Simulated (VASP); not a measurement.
Wanted: the native input for a VASP 6.6.1 run.

```
Task                   : relaxation of cell and atoms
Functional             : LDA
Potentials or basis    : VASP PAW LDA potentials, release 64 (Na_pv)
Cutoff                 : 500 eV
k mesh                 : 7 × 7 × 7
Occupations            : fermi-dirac, width 0.05 eV
Spin                   : no spin polarisation
Dipole correction      : no
Further INCAR settings : ALGO = Normal; EDIFF = 1e-07; IBRION = 2; EDIFFG = -0.03; NSW = 80; ISIF = 3
```

The structure of Na lies in POSCAR:

```
Na
1.0
    3.5100000000      0.0000000000      0.0000000000
    0.0000000000      3.5100000000      0.0000000000
    0.0000000000      0.0000000000      3.5100000000
Na
1
Direct
    0.0000000000      0.0000000000      0.0000000000
```

This isn't the form of Na at room conditions, which is bcc.

One way to write it, as run:

INCAR

```
PREC = Accurate ; ENCUT = 500
EDIFF = 1E-7 ; ISMEAR = -1
SIGMA = 0.05 ; LREAL = False
LASPH = True ; NELM = 120
ALGO = Normal ; ISIF = 3
LWAVE = False ; LCHARG = False
GGA = CA ; IBRION = 2
NSW = 80 ; EDIFFG = -0.03
GGA_COMPAT = False ; NELMIN = 4
```

KPOINTS

```
regular mesh
0
Gamma
  7 7 7
```

Potentials or basis: VASP PAW LDA potentials, release 64 (Na_pv).

Command:

```sh
$ cat potpaw_LDA.64/Na_pv/POTCAR > POTCAR
$ mpirun -np 1 vasp_std > vasp.out
```

Results of the run:

```yaml
Relaxed_volume: 35.44 Å³/atom
Relaxed_cell: a = 3.285 Å, b = 3.285 Å, c = 3.285 Å, α = 90.00°, β = 90.00°, γ = 90.00°
Space_group_after_relaxing_to_0.1_Å: Pm-3m (No. 221)
Energy_gained_by_relaxing: 28.3 meV/atom
Ionic_steps: 4
Pressure_after_relaxing: 0.0 GPa
Band_gap_on_the_k_mesh: zero (an odd number of electrons rules out a gap without spin polarisation)
```

Caveat: the volume moved by over 15 % at a fixed basis, so the end points are rough.

It took 12 s on 1 thread of Intel Xeon 8481C, on a shared host, peak memory 0.13 GiB.
